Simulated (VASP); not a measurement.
# AlH7 (P6_3/mcm) in VASP: single point with PBE

Aim: the single point of AlH7 with PBE.

All numbers are computed with VASP 6.6.1; they aren't measurements. Logs are shortened: lines on timing, memory, paths and dates and some standing lists are left out, and cuts for length are marked.

### Step 1. The cell of the first run

The structure is hexagonal, space group P6_3/mcm (No. 193). Conventional cell: a = 7.454 Å, b = 7.454 Å, c = 4.781 Å, α = 90.00°, β = 90.00°, γ = 120.00°. Al (site symmetry -3m) has 6 H at 1.78 Å and 2 Al at 2.39 Å within 2.4 Å. H (site symmetry 3) has 1 H at 0.75 Å within 1.0 Å. Within 2.4 Å of H (site symmetry m2m) lie 2 Al at 1.78 Å and 2 H at 2.28 Å.

### Step 2. Single point, PBE

Contents of INCAR:

```
  PREC = Accurate
  ENCUT = 520
  EDIFF = 1E-6
  ISMEAR = 0
  SIGMA = 0.02
  LREAL = Auto
  LASPH = T
  NELM = 100
  ALGO = Normal
  ISIF = 2
  LWAVE = F
  LCHARG = F
  GGA = PE
  NBANDS = 24
```

Contents of KPOINTS:

```
regular mesh
0
Gamma
  6 6 6
```

Contents of POSCAR:

```
AlH7
1.0
    7.4536740512      0.0000000000      0.0000000000
   -3.7268370256      6.4550710799      0.0000000000
    0.0000000000      0.0000000000      4.7811506860
Al H
2 14
Direct
    0.0000000000      0.0000000000      0.0000000000
    0.0000000000      0.0000000000      0.5000000000
    0.3333333333      0.6666666667      0.4218059588
    0.3333333333      0.6666666667      0.5781940412
    0.3333333333      0.6666666667      0.9218059588
    0.3333333333      0.6666666667      0.0781940412
    0.6666666667      0.3333333333      0.9218059588
    0.6666666667      0.3333333333      0.0781940412
    0.6666666667      0.3333333333      0.4218059588
    0.6666666667      0.3333333333      0.5781940412
    0.0000000000      0.8235138252      0.7500000000
    0.8235138252      0.0000000000      0.7500000000
    0.8235138252      0.8235138252      0.2500000000
    0.1764861748      0.1764861748      0.7500000000
    0.0000000000      0.1764861748      0.2500000000
    0.1764861748      0.0000000000      0.2500000000
```

Potentials or basis: VASP PAW PBE potentials, release 64 (Al, H).

On the command line:

```console
$ cat potpaw_PBE.64/Al/POTCAR potpaw_PBE.64/H/POTCAR > POTCAR
$ mpirun -np 1 vasp_std > vasp.out
```

OUTCAR:

```text
PREC = Accurate
   ENCUT = 520
   EDIFF = 1E-6
   ISMEAR = 0
   LREAL = Auto
   LASPH = T
   NELM = 100
   ISIF = 2
   GGA = PE

 ion  position               nearest neighbor table
   1  0.000  0.000  0.000-  12 1.78  16 1.78  13 1.78  14 1.78  15 1.78  11 1.78   2 2.39   2 2.39

   2  0.000  0.000  0.500-  12 1.78  16 1.78  13 1.78  14 1.78  15 1.78  11 1.78   1 2.39   1 2.39

   3  0.333  0.667  0.422-   4 0.75
   4  0.333  0.667  0.578-   3 0.75
   5  0.333  0.667  0.922-   6 0.75
   6  0.333  0.667  0.078-   5 0.75
   7  0.667  0.333  0.922-   8 0.75
   8  0.667  0.333  0.078-   7 0.75
   9  0.667  0.333  0.422-  10 0.75
  10  0.667  0.333  0.578-   9 0.75
  11  0.000  0.824  0.750-   1 1.78   2 1.78
  12  0.824  0.000  0.750-   1 1.78   2 1.78
  13  0.824  0.824  0.250-   1 1.78   2 1.78
  14  0.176  0.176  0.750-   1 1.78   2 1.78
  15  0.000  0.176  0.250-   1 1.78   2 1.78
  16  0.176  0.000  0.250-   1 1.78   2 1.78

  LATTYP: Found a hexagonal cell.
 ALAT       =     7.4536740512
 C/A-ratio  =     0.6414488550

  Lattice vectors:

 A1 = (   7.4536740512,   0.0000000000,   0.0000000000)
 A2 = (  -3.7268370256,   6.4550710799,   0.0000000000)
 A3 = (   0.0000000000,   0.0000000000,   4.7811506860)

Analysis of symmetry for initial positions (statically):
=====================================================================
 Subroutine PRICEL returns:
 Original cell was already a primitive cell.

 Routine SETGRP: Setting up the symmetry group for a
 hexagonal supercell.

 Subroutine GETGRP returns: Found 24 space group operations
 (whereof 12 operations were pure point group operations)
 out of a pool of 24 trial point group operations.

The static configuration has the point symmetry D_3d.
 The point group associated with its full space group is D_6h.

Analysis of symmetry for dynamics (positions and initial velocities):
=====================================================================
 Subroutine PRICEL returns:
 Original cell was already a primitive cell.

 Routine SETGRP: Setting up the symmetry group for a
 hexagonal supercell.

 Subroutine GETGRP returns: Found 24 space group operations
 (whereof 12 operations were pure point group operations)
 out of a pool of 24 trial point group operations.

The dynamic configuration has the point symmetry D_3d.
 The point group associated with its full space group is D_6h.

 Subroutine INISYM returns: Found 24 space group operations
 (whereof 12 operations are pure point group operations),
 and found     1 'primitive' translations

----------------------------------------------------------------------------------------

                                     Primitive cell

  volume of cell :     230.0403

  direct lattice vectors                    reciprocal lattice vectors
     7.453674051  0.000000000  0.000000000     0.134162024  0.077458481  0.000000000
    -3.726837026  6.455071080  0.000000000     0.000000000  0.154916962  0.000000000
     0.000000000  0.000000000  4.781150686     0.000000000  0.000000000  0.209154671

  length of vectors
     7.453674051  7.453674051  4.781150686     0.154916962  0.154916962  0.209154671

  position of ions in fractional coordinates (direct lattice)
     0.000000000  0.000000000  0.000000000
     0.000000000  0.000000000  0.500000000
     0.333333333  0.666666667  0.421805959
     0.333333333  0.666666667  0.578194041
     0.333333333  0.666666667  0.921805959
     0.333333333  0.666666667  0.078194041
[... 8 lines left out ...]
     0.000000000  0.176486175  0.250000000
     0.176486175  0.000000000  0.250000000

  ion indices of the primitive-cell ions
   primitive index   ion index
                 1           1
                 2           2
                 3           3
                 4           4
                 5           5
                 6           6
[... 8 lines left out ...]
                15          15
                16          16

----------------------------------------------------------------------------------------

 KPOINTS: regular mesh

Automatic generation of k-mesh.
 Grid dimensions read from file:
 generate k-points for:    6    6    6

 Generating k-lattice:

  Cartesian coordinates                     Fractional coordinates (reciprocal lattice)
     0.022360337  0.012909747  0.000000000     0.166666667  0.000000000  0.000000000
     0.000000000  0.025819494  0.000000000     0.000000000  0.166666667  0.000000000
     0.000000000  0.000000000  0.034859112     0.000000000  0.000000000  0.166666667

  Length of vectors
     0.025819494  0.025819494  0.034859112

  Shift w.r.t. Gamma in fractional coordinates (k-lattice)
     0.000000000  0.000000000  0.000000000

 Subroutine IBZKPT returns following result:
 ===========================================

 Found     28 irreducible k-points:

 Following reciprocal coordinates:
            Coordinates               Weight
  0.000000  0.000000  0.000000      1.000000
  0.166667  0.000000  0.000000      6.000000
  0.333333  0.000000  0.000000      6.000000
  0.500000  0.000000  0.000000      3.000000
  0.166667  0.166667  0.000000      6.000000
  0.333333  0.166667  0.000000     12.000000
[... 16 lines left out ...]
  0.166667  0.000000  0.500000      6.000000
  0.333333  0.000000  0.500000      6.000000
 [... further k-points ...]
   k-points           NKPTS =     28   k-points in BZ     NKDIM =     28   number of bands    NBANDS=     24
   number of dos      NEDOS =    301   number of ions     NIONS =     16
   total plane-waves  NPLWV = 112896
   dimension x,y,z NGX =    56 NGY =   56 NGZ =   36
   dimension x,y,z NGXF=   112 NGYF=  112 NGZF=   72
   ions per type =               2  14
   NGX,Y,Z   is equivalent  to a cutoff of  12.49, 12.49, 12.52 a.u.
   NGXF,Y,Z  is equivalent  to a cutoff of  24.98, 24.98, 25.04 a.u.
 SYSTEM =  unknown system
   PREC   = accura    normal or accurate (medium, high low for compatibility)
   ISTART =      0    job   : 0-new  1-cont  2-samecut
   ICHARG =      2    charge: 1-file 2-atom 10-const
   ISPIN  =      1    spin polarized calculation?
   LNONCOLLINEAR =      F non collinear calculations
   LSORBIT =      F    spin-orbit coupling
   LASPH  =      T    aspherical Exc in radial PAW
   ENCUT  =  520.0 eV  38.22 Ry    6.18 a.u.  13.86 13.86  8.89*2*pi/ulx,y,z
   NELM   =    100;   NELMIN=  2; NELMDL= -5     # of ELM steps
   EDIFF  = 0.1E-05   stopping-criterion for ELM
   LREAL  =      T    real-space projection
   EDIFFG = 0.1E-04   stopping-criterion for IOM
   NSW    =      0    number of steps for IOM
   IBRION =     -1    ionic relax: 0-MD 1-quasi-New 2-CG
   NFREE  =      0    steps in history (QN), initial steepest desc. (CG)
   ISIF   =      2    stress and relaxation
   ISYM   =      2    0-nonsym 1-usesym 2-fastsym
   POTIM  = 0.5000    time-step for ionic-motion
   TEBEG  =    0.0;   TEEND  =   0.0 temperature during run
   PSTRESS=    0.0 pullay stress
   NELECT =      20.0000    total number of electrons
   NUPDOWN=      -1.0000    fix difference up-down
   EMIN   =  10.00;   EMAX   =-10.00  energy-range for DOS
   EFERMI =   0.00;   METHOD = LEGACY
   ISMEAR =     0;   SIGMA  =   0.02  broadening in eV -4-tet -1-fermi 0-gaus
   EFERMI_NEDOS =   21; number of points for ismear=-14 and -15
   IALGO  =     38    algorithm
   IMIX   =      4    mixing-type and parameters
     AMIX     =   0.40;   BMIX     =  1.00
     AMIX_MAG =   1.60;   BMIX_MAG =  1.00
  volume/ion in A,a.u.               =      14.38        97.02
  Fermi-wavevector in a.u.,A,eV,Ry     =   0.725243  1.370511  7.156357  0.525977
  Thomas-Fermi vector in A             =   1.815916
   LORBIT       =      0    0 simple, 1 ext, 2 COOP (PROOUT), +10 PAW based schemes
   GGA     = PE    functional components
   LHFCALC =     F    Hartree Fock is set to
   AEXX    =    0.0000 exact exchange contribution
   IVDW    =     0    specifies the selected vdW correction
   LEPSILON=     F    determine dielectric tensor
   LRPA    =     F    only Hartree local field effects (RPA)
 non-spin polarized calculation
 Gauss-broadening in eV      SIGMA  =   0.02
  energy-cutoff  :      520.00
  volume of cell :      230.04
 maximum number of plane-waves:      6220
 NGX is ok and might be reduce to    56
   NGX = 27   NGY = 27   NGZ = 17

 number of electron      19.9999999 magnetization

 Free energy of the ion-electron system (eV)
  ---------------------------------------------------
  ext. energy  EPLUGINS =         0.00000000
  ---------------------------------------------------
  free energy    TOTEN  =       -53.31384381 eV

  energy without entropy =      -53.31384381  energy(sigma->0) =      -53.31384381

 E-fermi :  -3.6206     XC(G=0):  -5.5280

 val. band max:       -3.7256875865   @ k =   0.5000   0.0000   0.0000
 cond. band min:      -1.4471612378   @ k =   0.3333   0.3333   0.0000
 fundamental gap:      2.2785263487
 Fermi energy:        -3.6206124445

 k-point     1 :       0.0000    0.0000    0.0000
  band No.  band energies     occupation
      1     -11.4260      2.00000
      2      -9.2777      2.00000
      3      -9.1807      2.00000
      4      -7.6577      2.00000
      5      -6.3945      2.00000
      6      -6.3945      2.00000
[... 14 lines left out ...]
     21       5.9621      0.00000
     22       6.0090      0.00000

 k-point     2 :       0.1667    0.0000    0.0000
  band No.  band energies     occupation
      1     -11.4222      2.00000
      2      -9.2817      2.00000
      3      -9.1892      2.00000
      4      -7.6573      2.00000
      5      -6.3973      2.00000
      6      -6.3853      2.00000
[... 14 lines left out ...]
     21       5.7021      0.00000
     22       6.3374      0.00000
[... 523 lines left out ...]
     21       5.6396      0.00000
     22       5.6396      0.00000

 k-point    24 :       0.3333    0.0000    0.5000
  band No.  band energies     occupation
      1     -10.0348      2.00000
      2     -10.0348      2.00000
      3      -8.0355      2.00000
      4      -8.0355      2.00000
      5      -7.9691      2.00000
      6      -7.9691      2.00000
[... 14 lines left out ...]
     21       5.2481      0.00000
     22       5.2481      0.00000

 [... further k-points ...]

 [bands above 22 left out]

------------------------ aborting loop because EDIFF is reached ----------------------------------------

  FORCE on cell =-STRESS in cart. coord.  units (eV):
  Direction    XX          YY          ZZ          XY          YZ          ZX
  --------------------------------------------------------------------------------------
  -------------------------------------------------------------------------------------
  Total       -0.1549503     -0.1549503     -0.3419327      0.0000000      0.0000000      0.0000000
  in kB       -1.0791929     -1.0791929     -2.3814823      0.0000000      0.0000000      0.0000000
  external PRESSURE =      -1.5132894 kB  Pullay stress =       0.0000000 kB

 VOLUME and BASIS-vectors are now :
 -----------------------------------------------------------------------------
  energy-cutoff  :      520.00
  volume of cell :      230.04
      direct lattice vectors                 reciprocal lattice vectors
     7.453674051  0.000000000  0.000000000     0.134162024  0.077458481  0.000000000
    -3.726837026  6.455071080  0.000000000     0.000000000  0.154916962  0.000000000
     0.000000000  0.000000000  4.781150686     0.000000000  0.000000000  0.209154671

 POSITION                                       TOTAL-FORCE (eV/Angst)
 -----------------------------------------------------------------------------------
      0.00000      0.00000      0.00000         0.000000     -0.000000     -0.000000
      0.00000      0.00000      2.39058         0.000000     -0.000000     -0.000000
     -0.00000      4.30338      2.01672         0.000000     -0.000000      0.013355
     -0.00000      4.30338      2.76443         0.000000     -0.000000     -0.013355
     -0.00000      4.30338      4.40729         0.000000     -0.000000      0.013355
     -0.00000      4.30338      0.37386         0.000000     -0.000000     -0.013355
[... 8 lines left out ...]
     -0.65774      1.13923      1.19529        -0.000400      0.000693     -0.000000
      1.31547      0.00000      1.19529         0.000801     -0.000000     -0.000000
 -----------------------------------------------------------------------------------
    total drift:                                0.000000     -0.000000     -0.000000

  FREE ENERGIE OF THE ION-ELECTRON SYSTEM (eV)
  ---------------------------------------------------
  free  energy   TOTEN  =       -53.3138438125 eV

  energy  without entropy=      -53.3138438125  energy(sigma->0) =      -53.31384381
```

It took 2.2 min on 1 thread of AMD EPYC 7R13 (Zen 3), shared host; peak memory 0.33 GiB.

Results:

```
Free energy            : -53.3138 eV
Pressure               : -0.2 GPa
Largest force          : 0.013 eV/Å
Band gap on the k mesh : 2.28 eV, indirect (the least direct gap lies 1.8 meV higher)
```

Forces on the atoms (eV/Å):
```
Al   0.000  0.000  0.000
Al   0.000  0.000  0.000
H    0.000  0.000  0.013
H    0.000  0.000 -0.013
H    0.000  0.000  0.013
H    0.000  0.000 -0.013
H    0.000  0.000  0.013
H    0.000  0.000 -0.013
H    0.000  0.000  0.013
H    0.000  0.000 -0.013
H    0.000 -0.001  0.000
H   -0.001  0.000  0.000
H    0.000 -0.001  0.000
H    0.000  0.001  0.000
H    0.000  0.001  0.000
H    0.001  0.000  0.000
```

A k mesh can miss the band edges. A hybrid or GW would open this gap; PBE tends to underestimate it.
